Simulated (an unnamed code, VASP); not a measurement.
# Two plane-wave programs on ZnO

INCAR

```
SYSTEM = ZnO
  PREC = Accurate
  ENCUT = 600
  EDIFF = 1E-6
  ISMEAR = 0
  SIGMA = 0.05
  LREAL = .False.
  LASPH = .True.
  NELM = 120
  ALGO = Normal
  ISIF = 2
  LWAVE = .False.
  LCHARG = .False.
  GGA = PS
  NBANDS = 16
  GGA_COMPAT = .False.
```

Contents of KPOINTS:

```
Automatic mesh
0
Gamma
  14 14 14
  0 0 0
```

POSCAR

```
ZnO
1.0
    0.0000000000      2.1694420000      2.1694420000
    2.1694420000      0.0000000000      2.1694420000
    2.1694420000      2.1694420000      0.0000000000
Zn O
1 1
Direct
    0.0000000000      0.0000000000      0.0000000000
    0.5345711017      0.5345711017      0.4654288983
```

Input for the unnamed code:

```yaml
crystal:
  lattice:
    - [0.0, 2.169442, 2.169442]
    - [2.169442, 0.0, 2.169442]
    - [2.169442, 2.169442, 0.0]
  atoms:
    - { symbol: Zn, position: [0.0, 0.0, 0.0] }
    - { symbol: O, position: [0.5345711017, 0.5345711017, 0.4654288983] }
basis:
  ecutwfc: 420
kpoints:
  mp_grid: { grid: [14, 14, 14] }
hamiltonian:
  xc: pbesol
scf:
  occupations: { method: gaussian, width: 0.05 }
output:
  forces: true
  stress: true
  eigenvalues: true
  populations: true
```

Change from the starting cell: one atom moved.

Alike in both runs: task single point; functional PBEsol; k mesh 14 × 14 × 14; occupations gaussian, width 0.05 eV; no spin polarisation.

```csv
,VASP,unnamed code
version,VASP 6.6.1,unnamed code
potentials or method,"VASP PAW PBE potentials, release 64 (Zn, O), cutoff 600 eV","scalar-relativistic, plane waves, PAW"
valence electrons in the cell,18,18
```

The unnamed code gave:

| Quantity | Value |
| --- | --- |
| gap on the k mesh at the Fermi level (eV) | 0.68 |
| least direct gap on the mesh (eV) | 1.76 |
| pressure (GPa) | -6.9 |
| traceless stress, the component that is largest in VASP (GPa) | 3.64 |
| rms of the force components (eV/Å) | 0.191 |

Task: What did VASP give for the same quantities?

Result: gap on the k mesh at the Fermi level (eV): 0.66; least direct gap on the mesh (eV): 1.73; pressure (GPa): -6.1; traceless stress, the component that is largest in VASP (GPa): 3.83; rms of the force components (eV/Å): 0.212.

VASP's potentials were made for PBE, not for PBEsol. Atom by atom the forces differ by 0.021 eV/Å (rms over components). With one functional, cell and mesh, what is left measures potentials, basis and numerics.

Time and hardware:

- unnamed code: 16 s of wall time on 1 thread (processor not recorded), started by `dft run input.yaml --threads 1 --pin off --max-ram 1331MiB --backend cpu --events-out ev --progress --plain --runs-dir out`.

Each run was timed once on a host shared with other jobs, which can slow it. A run may also have computed things that aren't shown. The unnamed code was a development build. These times show the scale of the cost.
